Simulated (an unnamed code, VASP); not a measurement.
## One calculation of Na2ZnSb, two programs

The input POSCAR:

```
Na2ZnSb
1.0
    4.8498220000      3.9147000000      0.0000000000
    4.8498220000     -3.9147000000      0.0000000000
    0.0000000000      0.0000000000     -5.8038310000
Sb Zn Na
2 2 4
Direct
    0.7685800000      0.2314200000      0.7500000000
    0.2314200000      0.7685800000      0.2500000000
    0.5000000000      0.5000000000      0.0000000000
    0.5000000000      0.5000000000      0.5000000000
    0.3153400000      0.0342400000      0.7500000000
    0.6846600000      0.9657600000      0.2500000000
    0.0342400000      0.3153400000      0.2500000000
    0.9657600000      0.6846600000      0.7500000000
```

INCAR.step1

```
SYSTEM = Na2ZnSb
  PREC = Accurate
  ENCUT = 520
  ISMEAR = -1
  SIGMA = 0.1
  LREAL = .FALSE.
  LASPH = .TRUE.
  NELM = 80
  NBANDS = 41
  GGA = PE
  ALGO = Normal
  EDIFF = 1E-4
  LWAVE = .TRUE.
  LCHARG = .FALSE.
```

The input INCAR.step2:

```
SYSTEM = Na2ZnSb
  PREC = Accurate
  ENCUT = 520
  EDIFF = 1E-6
  ISMEAR = -1
  SIGMA = 0.1
  LREAL = .FALSE.
  LASPH = .TRUE.
  NELM = 80
  ALGO = Normal
  ISIF = 2
  LWAVE = .FALSE.
  LCHARG = .TRUE.
  METAGGA = R2SCAN
  LMIXTAU = .TRUE.
  LELF = .TRUE.
  LVHAR = .TRUE.
  NBANDS = 41
  ISTART = 1
```

File KPOINTS:

```
regular mesh
0
G
  3 3 3
  0 0 0
```

Input for the unnamed code:

```yaml
crystal:
  lattice:
    - [4.849822, 3.9147, 0.0]
    - [4.849822, -3.9147, 0.0]
    - [0.0, 0.0, -5.803831]
  atoms:
    - { symbol: Sb, position: [0.76858, 0.23142, 0.75] }
    - { symbol: Sb, position: [0.23142, 0.76858, 0.25] }
    - { symbol: Zn, position: [0.5, 0.5, 0.0] }
    - { symbol: Zn, position: [0.5, 0.5, 0.5] }
    - { symbol: Na, position: [0.31534, 0.03424, 0.75] }
    - { symbol: Na, position: [0.68466, 0.96576, 0.25] }
    - { symbol: Na, position: [0.03424, 0.31534, 0.25] }
    - { symbol: Na, position: [0.96576, 0.68466, 0.75] }
  symmetry: { tolerance: 0.0003 }
kpoints:
  mp_grid: { grid: [3, 3, 3], shift: [0, 0, 0] }
magnetization:
  spin_polarized: false
scf:
  occupations: { method: fermi_dirac }
hamiltonian:
  pseudopotentials: { kind: paw }
  xc: r2scan
basis:
  ecutwfc: 500
output:
  forces: true
  stress: true
  eigenvalues: true
accuracy: high
```

Alike in both runs: task single point; functional r2SCAN; k mesh 3 × 3 × 3; no spin polarisation.

|  | VASP | unnamed code |
| --- | --- | --- |
| version | VASP 6.6.1 | unnamed code |
| potentials or method | VASP PAW PBE potentials, release 64 (Sb, Zn, Na_pv) | PAW plane waves |
| plane-wave cutoff (eV) | 520 | 500 |
| occupations | fermi-dirac, width 0.1 eV | fermi-dirac |
| valence electrons in the cell | 62 | 90 |

The unnamed code gave:

```
gap on the k mesh at the Fermi level (eV)                     : none
pressure (GPa)                                                : -0.5
traceless stress, the component that is largest in VASP (GPa) : 2.22
rms of the force components (eV/Å)                            : 0.283
```

Q: What did VASP give for the same quantities?

A: gap on the k mesh at the Fermi level (eV): none; pressure (GPa): -0.4; traceless stress, the component that is largest in VASP (GPa): 2.30; rms of the force components (eV/Å): 0.297.

VASP's potentials were made for PBE, not for r2SCAN. Atom by atom the forces differ by 0.015 eV/Å (rms over components). A gap of «none» marks a metal or a gap that the smearing closes. VASP's potentials hold 62 valence electrons a cell and the unnamed code's 90, so a difference there can come from the potentials and not from the codes.

The k mesh is coarse, so the values compare programs but aren't converged. Neither program's run includes spin-orbit coupling.

Cost of the runs:

|  | unnamed code | VASP |
| --- | --- | --- |
| wall time | 22 s | not given |
| run on | 1 thread | 1 core |
| processor | AMD EPYC 7R13 (Zen 3) | AMD EPYC 9R45 (Zen 5) |
| launch command | `dft run input.yaml --threads 1 --pin off --max-ram 2560MiB --backend cpu --events-out ev --progress --plain --runs-dir out` | `mpirun -np 1 vasp_std > vasp.out` |

Each time is that of a single run on a host shared with other jobs, which can slow it. A run may also have computed things that aren't shown. The unnamed code was a development build. These times show the scale of the cost.
